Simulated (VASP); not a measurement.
## Ir: electric field gradients with PBE

Crystal: Ir.

```
Ir
1.0
     2.55272    0.00000    0.00000
     0.00000    2.55272    0.00000
     0.00000    0.00000    2.55272
Ir
1
Direct
  0.00000 0.00000 0.00000
```

This cell differs from its parent crystal: volume scaled by 0.98.

```json
{
 "Program": "VASP 6.6.1",
 "Task": "electric field gradients",
 "Functional": "PBE",
 "Potentials or basis": "VASP PAW PBE potentials, release 64 (Ir)",
 "Cutoff": "400 eV",
 "k mesh": "14 × 14 × 14",
 "Occupations": "fermi-dirac, width 0.05 eV",
 "Spin": "no spin polarisation",
 "Dipole correction": "no",
 "Further INCAR settings": "ALGO = Normal; EDIFF = 1e-08; NBANDS = 10"
}
```

```
Pressure : 5.5 GPa
```

Levels at points of the mesh, in eV from the Fermi level:
```csv
k point,band 1,band 2,band 3,band 4,band 5,band 6,band 7,band 8
"(0.00, 0.00, 0.00)",-9.28,-6.11,-6.11,1.33,1.33,1.33,15.72,15.72
"(0.50, 0.00, 0.00)",-6.29,-5.37,-1.50,-1.50,-0.97,1.61,6.03,16.36
"(0.50, 0.50, 0.00)",-6.57,-4.81,-0.97,-0.97,3.43,4.54,4.54,11.59
"(0.50, 0.50, 0.50)",-5.29,-5.29,-5.29,3.63,3.63,9.23,10.91,10.91
```

Run time: 4.7 s on 1 thread of Intel(R) Xeon(R) 6975P-C (Granite Rapids), on a shared host, peak memory 0.12 GiB.

Caveat: without QUAD_EFG the Cq values of the log hold for a quadrupole moment of 1 mb, not for the nuclei; spin-orbit coupling is left out, which moves the levels of the heavy elements.
